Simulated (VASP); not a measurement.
# SnSe (buck sheet) in VASP: further runs, part 2 of 2

VASP 6.6.1. Earlier steps stand in the parts before.

## 4. Single point, PBE

INCAR reads:

```
SYSTEM = SnSe
ALGO = Normal
DIPOL = 0.5 0.5 0.373
EDIFF = 1E-6
ENCUT = 400
GGA = PE
GGA_COMPAT = .False.
IDIPOL = 3
ISIF = 2
ISMEAR = 0
LASPH = .True.
LCHARG = .True.
LDIPOL = .True.
LELF = .True.
LREAL = .False.
LVACPOTAV = .True.
LVHAR = .True.
LWAVE = .False.
NBANDS = 17
NELM = 120
NELMDL = -8
PREC = Accurate
SIGMA = 0.1
```

KPOINTS reads:

```
k-points
0
Gamma
  6 6 1
  0 0 0
```

POSCAR reads:

```
SnSe
1.0
    3.9204909698      0.0000000000      0.0000000000
   -1.9602454849      3.3952447752      0.0000000000
    0.0000000000      0.0000000000     24.8712239200
Sn Se
1 1
Direct
    0.3333333333      0.6666666667      0.3414335141
    0.6666666667      0.3333333333      0.4038298481
```

Potentials or basis: VASP PAW PBE potentials, release 64 (Sn_d, Se).

Launch:

```sh
cat potpaw_PBE.64/Sn_d/POTCAR potpaw_PBE.64/Se/POTCAR > POTCAR
mpirun -np 1 vasp_std > vasp.out
```

OUTCAR:

```text
SYSTEM = SnSe
   EDIFF = 1E-6
   ENCUT = 400
   GGA = PE
   ISIF = 2
   ISMEAR = 0
   LASPH = .True.
   LREAL = .False.
   NELM = 120
   NELMDL = -8
   PREC = Accurate

 ion  position               nearest neighbor table
   1  0.333  0.667  0.341-   2 2.74   2 2.74   2 2.74
   2  0.667  0.333  0.404-   1 2.74   1 2.74   1 2.74

  LATTYP: Found a hexagonal cell.
 ALAT       =     3.9204909698
 C/A-ratio  =     6.3439054219

  Lattice vectors:

 A1 = (   3.9204909698,   0.0000000000,   0.0000000000)
 A2 = (  -1.9602454849,   3.3952447752,   0.0000000000)
 A3 = (   0.0000000000,   0.0000000000,  24.8712239200)

Analysis of symmetry for initial positions (statically):
=====================================================================
 Subroutine PRICEL returns:
 Original cell was already a primitive cell.

 Routine SETGRP: Setting up the symmetry group for a
 hexagonal supercell.

 Subroutine GETGRP returns: Found  6 space group operations
 (whereof  6 operations were pure point group operations)
 out of a pool of 24 trial point group operations.

The static configuration has the point symmetry C_3v.

Analysis of symmetry for dynamics (positions and initial velocities):
=====================================================================
 Subroutine PRICEL returns:
 Original cell was already a primitive cell.

 Routine SETGRP: Setting up the symmetry group for a
 hexagonal supercell.

 Subroutine GETGRP returns: Found  6 space group operations
 (whereof  6 operations were pure point group operations)
 out of a pool of 24 trial point group operations.

The dynamic configuration has the point symmetry C_3v.

 Subroutine INISYM returns: Found  6 space group operations
 (whereof  6 operations are pure point group operations),
 and found     1 'primitive' translations

----------------------------------------------------------------------------------------

                                     Primitive cell

  volume of cell :     331.0615

  direct lattice vectors                    reciprocal lattice vectors
     3.920490970  0.000000000  0.000000000     0.255070094  0.147264787  0.000000000
    -1.960245485  3.395244775  0.000000000     0.000000000  0.294529575  0.000000000
     0.000000000  0.000000000 24.871223920     0.000000000  0.000000000  0.040207109

  length of vectors
     3.920490970  3.920490970 24.871223920     0.294529575  0.294529575  0.040207109

  position of ions in fractional coordinates (direct lattice)
     0.333333333  0.666666667  0.341433514
     0.666666667  0.333333333  0.403829848

  ion indices of the primitive-cell ions
   primitive index   ion index
                 1           1
                 2           2

----------------------------------------------------------------------------------------

 KPOINTS: k-points

Automatic generation of k-mesh.
 Grid dimensions read from file:
 generate k-points for:    6    6    1

 Generating k-lattice:

  Cartesian coordinates                     Fractional coordinates (reciprocal lattice)
     0.042511682  0.024544131  0.000000000     0.166666667  0.000000000  0.000000000
     0.000000000  0.049088262  0.000000000     0.000000000  0.166666667  0.000000000
     0.000000000  0.000000000  0.040207109     0.000000000  0.000000000  1.000000000

  Length of vectors
     0.049088262  0.049088262  0.040207109

  Shift w.r.t. Gamma in fractional coordinates (k-lattice)
     0.000000000  0.000000000  0.000000000

 Subroutine IBZKPT returns following result:
 ===========================================

 Found      7 irreducible k-points:

 Following reciprocal coordinates:
            Coordinates               Weight
  0.000000  0.000000  0.000000      1.000000
  0.166667  0.000000  0.000000      6.000000
  0.333333  0.000000  0.000000      6.000000
  0.500000  0.000000  0.000000      3.000000
  0.166667  0.166667  0.000000      6.000000
  0.333333  0.166667  0.000000     12.000000
  0.333333  0.333333  0.000000      2.000000
   k-points           NKPTS =      7   k-points in BZ     NKDIM =      7   number of bands    NBANDS=     17
   number of dos      NEDOS =    301   number of ions     NIONS =      2
   total plane-waves  NPLWV = 127008
   dimension x,y,z NGX =    28 NGY =   28 NGZ =  162
   dimension x,y,z NGXF=    56 NGYF=   56 NGZF=  324
   ions per type =               1   1
   NGX,Y,Z   is equivalent  to a cutoff of  11.87, 11.87, 10.83 a.u.
   NGXF,Y,Z  is equivalent  to a cutoff of  23.75, 23.75, 21.66 a.u.
 SYSTEM =  SnSe
   PREC   = accura    normal or accurate (medium, high low for compatibility)
   ISTART =      0    job   : 0-new  1-cont  2-samecut
   ICHARG =      2    charge: 1-file 2-atom 10-const
   ISPIN  =      1    spin polarized calculation?
   LNONCOLLINEAR =      F non collinear calculations
   LSORBIT =      F    spin-orbit coupling
   LASPH  =      T    aspherical Exc in radial PAW
   ENCUT  =  400.0 eV  29.40 Ry    5.42 a.u.   6.39  6.39 40.56*2*pi/ulx,y,z
   NELM   =    120;   NELMIN=  2; NELMDL= -8     # of ELM steps
   EDIFF  = 0.1E-05   stopping-criterion for ELM
   LREAL  =      F    real-space projection
   EDIFFG = 0.1E-04   stopping-criterion for IOM
   NSW    =      0    number of steps for IOM
   IBRION =     -1    ionic relax: 0-MD 1-quasi-New 2-CG
   NFREE  =      0    steps in history (QN), initial steepest desc. (CG)
   ISIF   =      2    stress and relaxation
   ISYM   =      2    0-nonsym 1-usesym 2-fastsym
   POTIM  = 0.5000    time-step for ionic-motion
   TEBEG  =    0.0;   TEEND  =   0.0 temperature during run
   PSTRESS=    0.0 pullay stress
   NELECT =      20.0000    total number of electrons
   NUPDOWN=      -1.0000    fix difference up-down
   EMIN   =  10.00;   EMAX   =-10.00  energy-range for DOS
   EFERMI =   0.00;   METHOD = LEGACY
   ISMEAR =     0;   SIGMA  =   0.10  broadening in eV -4-tet -1-fermi 0-gaus
   EFERMI_NEDOS =   21; number of points for ismear=-14 and -15
   IALGO  =     38    algorithm
   IMIX   =      4    mixing-type and parameters
     AMIX     =   0.40;   BMIX     =  1.00
     AMIX_MAG =   1.60;   BMIX_MAG =  1.00
  volume/ion in A,a.u.               =     165.53      1117.06
  Fermi-wavevector in a.u.,A,eV,Ry     =   0.642365  1.213894  5.614211  0.412633
  Thomas-Fermi vector in A             =   1.709011
   LORBIT       =      0    0 simple, 1 ext, 2 COOP (PROOUT), +10 PAW based schemes
   GGA     = PE    functional components
   LHFCALC =     F    Hartree Fock is set to
   AEXX    =    0.0000 exact exchange contribution
   IVDW    =     0    specifies the selected vdW correction
   LEPSILON=     F    determine dielectric tensor
   LRPA    =     F    only Hartree local field effects (RPA)
 non-spin polarized calculation
 Gauss-broadening in eV      SIGMA  =   0.10
  energy-cutoff  :      400.00
  volume of cell :      331.06
 maximum number of plane-waves:      6061
 NGX is ok and might be reduce to    28
   NGX = 13   NGY = 13   NGZ = 81

 number of electron      19.9999992 magnetization

 dipolmoment           0.000000      0.000000      0.062918 electrons x Angstroem

 Free energy of the ion-electron system (eV)
  ---------------------------------------------------
  ext. energy  EPLUGINS =         0.00000000
  ---------------------------------------------------
  free energy    TOTEN  =        -8.00914513 eV

  energy without entropy =       -8.00914513  energy(sigma->0) =       -8.00914513

 E-fermi :  -3.5734     XC(G=0):  -2.1324

 val. band max:       -4.0879698493   @ k =   0.1667   0.1667   0.0000
 cond. band min:      -1.8169236893   @ k =   0.5000   0.0000   0.0000
 fundamental gap:      2.2710461600
 Fermi energy:        -3.5733515072

 k-point     1 :       0.0000    0.0000    0.0000
  band No.  band energies     occupation
      1     -24.5024      2.00000
      2     -24.5024      2.00000
      3     -24.4244      2.00000
      4     -24.4244      2.00000
      5     -24.4158      2.00000
      6     -16.6306      2.00000
[... 9 lines left out ...]
     16       1.7688      0.00000
     17       2.3991      0.00000
[... 101 lines left out ...]
 k-point     7 :       0.3333    0.3333    0.0000
  band No.  band energies     occupation
      1     -24.5030      2.00000
      2     -24.4806      2.00000
      3     -24.4403      2.00000
      4     -24.4371      2.00000
      5     -24.3932      2.00000
      6     -15.4897      2.00000
[... 9 lines left out ...]
     16       4.6597      0.00000
     17       4.7161      0.00000

------------------------ aborting loop because EDIFF is reached ----------------------------------------

  FORCE on cell =-STRESS in cart. coord.  units (eV):
  Direction    XX          YY          ZZ          XY          YZ          ZX
  --------------------------------------------------------------------------------------
  -------------------------------------------------------------------------------------
  Total       -0.0139345     -0.0139345      0.0337046      0.0000000     -0.0000000      0.0000000
  in kB       -0.0674361     -0.0674361      0.1631141      0.0000000     -0.0000000      0.0000000
  external PRESSURE =       0.0094140 kB  Pullay stress =       0.0000000 kB

 VOLUME and BASIS-vectors are now :
 -----------------------------------------------------------------------------
  energy-cutoff  :      400.00
  volume of cell :      331.06
      direct lattice vectors                 reciprocal lattice vectors
     3.920490970  0.000000000  0.000000000     0.255070094  0.147264787  0.000000000
    -1.960245485  3.395244775  0.000000000     0.000000000  0.294529575  0.000000000
     0.000000000  0.000000000 24.871223920     0.000000000  0.000000000  0.040207109

 POSITION                                       TOTAL-FORCE (eV/Angst)
 -----------------------------------------------------------------------------------
     -0.00000      2.26350      8.49187        -0.000000     -0.000000     -0.033383
      1.96025      1.13175     10.04374         0.000000      0.000000      0.033383
 -----------------------------------------------------------------------------------
    total drift:                               -0.000000      0.000000      0.000952

  FREE ENERGIE OF THE ION-ELECTRON SYSTEM (eV)
  ---------------------------------------------------
  free  energy   TOTEN  =        -8.0091451272 eV

  energy  without entropy=       -8.0091451272  energy(sigma->0) =       -8.00914513

 vacuum level on the upper side and lower side of the slab         2.106         1.251
```

Run time: 32 s. Hardware: 1 thread of AMD EPYC 9R45 (Zen 5), shared host; peak memory 0.32 GiB.

What came out:

| Item | Value |
| --- | --- |
| Free energy | -8.0091 eV |
| Largest force | 0.033 eV/Å |
| Band gap on the k mesh | 2.27 eV, indirect (least direct gap 2.45 eV) |

Forces in eV/Å, atoms in the order of the input:
```
Sn   0.000  0.000 -0.033
Se   0.000  0.000  0.033
```

Caveat: spin-orbit coupling is left out, which moves the levels of the heavy elements.

## 5. Summary

```tsv
cell	k mesh	cutoff (eV)	smearing	gap on the mesh (eV)	largest force (eV/Å)
a = 3.920, b = 3.920, c = 24.871 Å, angles 90.0, 90.0, 120.0°, 2 atoms	12 × 12 × 1	520	gaussian 0.02 eV	2.24	0.04
a = 3.914, b = 3.914, c = 26.904 Å, angles 90.0, 90.0, 120.0°, 2 atoms	12 × 12 × 1	520	gaussian 0.02 eV	2.24	0.03
a = 3.920, b = 3.920, c = 24.871 Å, angles 90.0, 90.0, 120.0°, 2 atoms	6 × 6 × 1	400	gaussian 0.1 eV	2.27	0.03
```

Alike in all rows: task single point; level PBE; potentials or basis VASP PAW PBE potentials, release 64 (Sn_d, Se); no spin polarisation.

Caveats: spin-orbit coupling is left out, which moves the levels of the heavy elements.

Total energies depend on the potentials used, so only differences within one code and one set of settings carry meaning.
